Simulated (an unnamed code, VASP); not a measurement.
**N: VASP beside the unnamed code**

```xyz
4
Lattice="3.9610 0.0000 0.0000 0.0000 3.9610 0.0000 0.0000 0.0000 5.1332" Properties=species:S:1:pos:R:3 pbc="T T T"
N     3.5744    3.5744    0.0000
N     2.3671    1.5939    2.5666
N     0.3866    0.3866    0.0000
N     1.5939    2.3671    2.5666
```

Alike in both runs: task single point; functional PBE-based screened hybrid with a share of 0.2 of exact exchange and HFSCREEN = 0.1; k mesh 4 × 4 × 2; no spin polarisation.

|  | VASP | unnamed code |
| --- | --- | --- |
| version | VASP 6.6.1 | unnamed code |
| potentials or method | VASP PAW PBE potentials, release 64 (N) | plane waves |
| plane-wave cutoff (eV) | 520 | 420 |
| occupations | gaussian, width 0.01 eV | fixed |
| valence electrons in the cell | 20 | 20 |

VASP gave:

| Property | Result |
| --- | --- |
| gap on the k mesh at the Fermi level (eV) | 8.93 |
| pressure (GPa) | 3.2 |
| traceless stress, the component that is largest in VASP (GPa) | -2.52 |
| rms of the force components (eV/Å) | 1.030 |

Q: Which values does the unnamed code return?

A: gap on the k mesh at the Fermi level (eV): 8.99; pressure (GPa): 0.3; traceless stress, the component that is largest in VASP (GPa): 0.68; rms of the force components (eV/Å): 0.261.

VASP's potentials were made for PBE, not for PBE-based screened hybrid. Atom by atom the forces differ by 1.291 eV/Å (rms over components). The unnamed code's warnings: stress exchange threshold loose, stress scf threshold loose.

The k mesh is coarse, so the values compare programs but aren't converged. Noted on VASP's run: the standard files for N, O and F lose accuracy on very short bonds.

Cost of the runs:

- unnamed code: 9.9 s of wall time on 4 threads of an Arm Neoverse N1, started by `dft run input.yaml --threads 4 --pin off --max-ram 4608MiB --backend cpu --events-out ev --progress --plain --runs-dir out`.

Each run was timed once on a shared host, so it is rough. A run may also have computed things that aren't shown. The unnamed code was a development build. These times show the scale of the cost.
